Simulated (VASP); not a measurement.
# P (P6_3/mmc) in VASP: single point with PBEsol

Aim: the single point of P with PBEsol.

Everything below comes from runs of VASP 6.6.1. Logs are shortened: lines on timing, memory, paths and dates and some standing lists are left out, and cuts for length are marked.

## 1. The cell of the first run

It takes space group P6_3/mmc (No. 194, hexagonal). Conventional cell: a = 2.891 Å, b = 2.891 Å, c = 4.711 Å, α = 90.00°, β = 90.00°, γ = 120.00°. P (site symmetry -6m2) has 12 P at 2.89 Å within 3.8 Å.

This isn't the form of P at room conditions, which is orthorhombic.

## 2. Single point, PBEsol (Sb replaced by P, lengths x 0.862, strained)

INCAR reads:

```
  ALGO = Normal
  EDIFF = 1E-6
  ENCUT = 500
  GGA = PS
  GGA_COMPAT = F
  ISIF = 2
  ISMEAR = 0
  LASPH = T
  LCHARG = T
  LELF = T
  LREAL = F
  LVHAR = T
  LWAVE = F
  NBANDS = 12
  NELM = 120
  PREC = Accurate
  SIGMA = 0.1
```

KPOINTS reads:

```
k-points
0
Gamma
  9 9 4
```

POSCAR reads:

```
P
1.0
    2.8908368206      0.0000000000      0.0000000000
   -1.4454184104      2.5035381249      0.0000000000
    0.0000000000      0.0000000000      4.7113243529
P
2
Direct
    0.3333333333      0.6666666667      0.2500000000
    0.6666666667      0.3333333333      0.7500000000
```

Potentials or basis: VASP PAW PBE potentials, release 64 (P).

The run is started by

```
$ cat potpaw_PBE.64/P/POTCAR > POTCAR
$ mpirun -np 1 vasp_std > vasp.out
```

OUTCAR:

```text
EDIFF = 1E-6
   ENCUT = 500
   GGA = PS
   ISIF = 2
   ISMEAR = 0
   LASPH = T
   LREAL = F
   NELM = 120
   PREC = Accurate

 ion  position               nearest neighbor table
   1  0.333  0.667  0.250-   2 2.89   2 2.89   2 2.89   2 2.89   2 2.89   2 2.89
   2  0.667  0.333  0.750-   1 2.89   1 2.89   1 2.89   1 2.89   1 2.89   1 2.89

  LATTYP: Found a hexagonal cell.
 ALAT       =     2.8908368206
 C/A-ratio  =     1.6297441348

  Lattice vectors:

 A1 = (   2.8908368206,   0.0000000000,   0.0000000000)
 A2 = (  -1.4454184104,   2.5035381249,   0.0000000000)
 A3 = (   0.0000000000,   0.0000000000,   4.7113243529)

Analysis of symmetry for initial positions (statically):
=====================================================================
 Subroutine PRICEL returns:
 Original cell was already a primitive cell.

 Routine SETGRP: Setting up the symmetry group for a
 hexagonal supercell.

 Subroutine GETGRP returns: Found 24 space group operations
 (whereof 12 operations were pure point group operations)
 out of a pool of 24 trial point group operations.

The static configuration has the point symmetry D_3d.
 The point group associated with its full space group is D_6h.

Analysis of symmetry for dynamics (positions and initial velocities):
=====================================================================
 Subroutine PRICEL returns:
 Original cell was already a primitive cell.

 Routine SETGRP: Setting up the symmetry group for a
 hexagonal supercell.

 Subroutine GETGRP returns: Found 24 space group operations
 (whereof 12 operations were pure point group operations)
 out of a pool of 24 trial point group operations.

The dynamic configuration has the point symmetry D_3d.
 The point group associated with its full space group is D_6h.

 Subroutine INISYM returns: Found 24 space group operations
 (whereof 12 operations are pure point group operations),
 and found     1 'primitive' translations

----------------------------------------------------------------------------------------

                                     Primitive cell

  volume of cell :      34.0974

  direct lattice vectors                    reciprocal lattice vectors
     2.890836821  0.000000000  0.000000000     0.345920597  0.199717350  0.000000000
[... 93 lines left out ...]
   ISYM   =      2    0-nonsym 1-usesym 2-fastsym
   POTIM  = 0.5000    time-step for ionic-motion
   TEBEG  =    0.0;   TEEND  =   0.0 temperature during run
   PSTRESS=    0.0 pullay stress
   NELECT =      10.0000    total number of electrons
   NUPDOWN=      -1.0000    fix difference up-down
   EMIN   =  10.00;   EMAX   =-10.00  energy-range for DOS
   EFERMI =   0.00;   METHOD = LEGACY
   ISMEAR =     0;   SIGMA  =   0.10  broadening in eV -4-tet -1-fermi 0-gaus
   EFERMI_NEDOS =   21; number of points for ismear=-14 and -15
   IALGO  =     38    algorithm
   IMIX   =      4    mixing-type and parameters
     AMIX     =   0.40;   BMIX     =  1.00
     AMIX_MAG =   1.60;   BMIX_MAG =  1.00
  volume/ion in A,a.u.               =      17.05       115.05
  Fermi-wavevector in a.u.,A,eV,Ry     =   1.087680  2.055418 16.096349  1.183048
  Thomas-Fermi vector in A             =   2.223845
   LORBIT       =      0    0 simple, 1 ext, 2 COOP (PROOUT), +10 PAW based schemes
   GGA     = PS    functional components
   LHFCALC =     F    Hartree Fock is set to
   AEXX    =    0.0000 exact exchange contribution
   IVDW    =     0    specifies the selected vdW correction
   LEPSILON=     F    determine dielectric tensor
   LRPA    =     F    only Hartree local field effects (RPA)
 non-spin polarized calculation
 Gauss-broadening in eV      SIGMA  =   0.10
  energy-cutoff  :      500.00
  volume of cell :       34.10
 maximum number of plane-waves:       876
 NGX is ok and might be reduce to    24

 number of electron      10.0000000 magnetization

 Free energy of the ion-electron system (eV)
  ---------------------------------------------------
  ext. energy  EPLUGINS =         0.00000000
  ---------------------------------------------------
  free energy    TOTEN  =        -9.84885546 eV

  energy without entropy =       -9.84132908  energy(sigma->0) =       -9.84509227

 E-fermi :   7.6320     XC(G=0): -10.8695

 val. band max:        7.5206766944   @ k =   0.1111   0.1111   0.0000
 cond. band min:       7.6562016608   @ k =   0.3333   0.1111   0.5000
 fundamental gap:      0.1355249664
 Fermi energy:         7.6320024413

 k-point     1 :       0.0000    0.0000    0.0000
  band No.  band energies     occupation
      1      -7.2015      2.00000
      2      -2.3634      2.00000
      3       0.7653      2.00000
      4      11.3658      0.00000
      5      11.3658      0.00000
      6      12.8992      0.00000
      7      12.8992      0.00000
      8      13.1489      0.00000
      9      16.8824      0.00000
     10      18.4594      0.00000
     11      18.7477      0.00000
     12      18.7477      0.00000
[... 331 lines left out ...]
 k-point    24 :       0.3333    0.3333    0.2500
  band No.  band energies     occupation
      1      -0.8852      2.00000
      2      -0.8852      2.00000
      3       2.6679      2.00000
      4       3.5178      2.00000
      5       3.5178      2.00000
      6       5.2871      2.00000
      7       8.8898      0.00000
      8       8.8898      0.00000
      9      13.6135      0.00000
     10      18.6344      0.00000
     11      18.6344      0.00000
     12      21.4801      0.00000

 [... further k-points ...]

------------------------ aborting loop because EDIFF is reached ----------------------------------------

  FORCE on cell =-STRESS in cart. coord.  units (eV):
  Direction    XX          YY          ZZ          XY          YZ          ZX
  --------------------------------------------------------------------------------------
  -------------------------------------------------------------------------------------
  Total       -2.6339571     -2.6339571     -3.3850795      0.0000000     -0.0000000      0.0000000
  in kB     -123.7651841   -123.7651841   -159.0591520      0.0000000     -0.0000000      0.0000000
  external PRESSURE =    -135.5298401 kB  Pullay stress =       0.0000000 kB

 VOLUME and BASIS-vectors are now :
 -----------------------------------------------------------------------------
  energy-cutoff  :      500.00
  volume of cell :       34.10
      direct lattice vectors                 reciprocal lattice vectors
     2.890836821  0.000000000  0.000000000     0.345920597  0.199717350  0.000000000
    -1.445418410  2.503538125  0.000000000     0.000000000  0.399434700  0.000000000
     0.000000000  0.000000000  4.711324353     0.000000000  0.000000000  0.212254544

 POSITION                                       TOTAL-FORCE (eV/Angst)
 -----------------------------------------------------------------------------------
     -0.00000      1.66903      1.17783         0.000000      0.000000      0.000000
      1.44542      0.83451      3.53349        -0.000000     -0.000000      0.000000
 -----------------------------------------------------------------------------------
    total drift:                               -0.000000      0.000000      0.000000

  FREE ENERGIE OF THE ION-ELECTRON SYSTEM (eV)
  ---------------------------------------------------
  free  energy   TOTEN  =        -9.8488554590 eV

  energy  without entropy=       -9.8413290792  energy(sigma->0) =       -9.84509227
```

stdout:

```text
POSCAR found type information on POSCAR P
 POSCAR found :  1 types and       2 ions
 scaLAPACK will be used
 -----------------------------------------------------------------------------
|                                                                             |
|                                                                             |
|     You enforced a specific xc type in the INCAR file but a different       |
|     I HOPE YOU KNOW WHAT YOU ARE DOING!                                     |
|                                                                             |
 -----------------------------------------------------------------------------

 LDA part: xc-table for (Slater+PW92), standard interpolation
 POSCAR, INCAR and KPOINTS ok, starting setup
 FFT: planning ... GRIDC
 FFT: planning ... GRID_SOFT
 FFT: planning ... GRID
 WAVECAR not read
 entering main loop
```

Wall time 16 s (1 thread of Intel Xeon 8481C, shared host); peak memory 0.15 GiB.

What came out:

| Quantity | Value |
| --- | --- |
| Free energy | -9.8489 eV |
| Pressure | -13.6 GPa |
| Band gap on the k mesh | zero (bands 5 and 6 overlap by 8.43 eV) |

Levels at points of the mesh, in eV from the Fermi level:
```
           k point  band 3  band 4  band 5  band 6  band 7  band 8
(0.00, 0.00, 0.00)   -6.87    3.73    3.73    5.27    5.27    5.52
(0.00, 0.00, 0.50)   -0.89   -0.89    4.52    4.52    4.52    4.52
```

Caveat: the cell differs from its parent crystal (Sb replaced by P, lengths x 0.862, strained); the cell stands under tension; the PAW data sets were made with another functional, which shifts forces and pressure a little.

The gap in the log of VASP goes by the Fermi energy; the results here count the filled bands.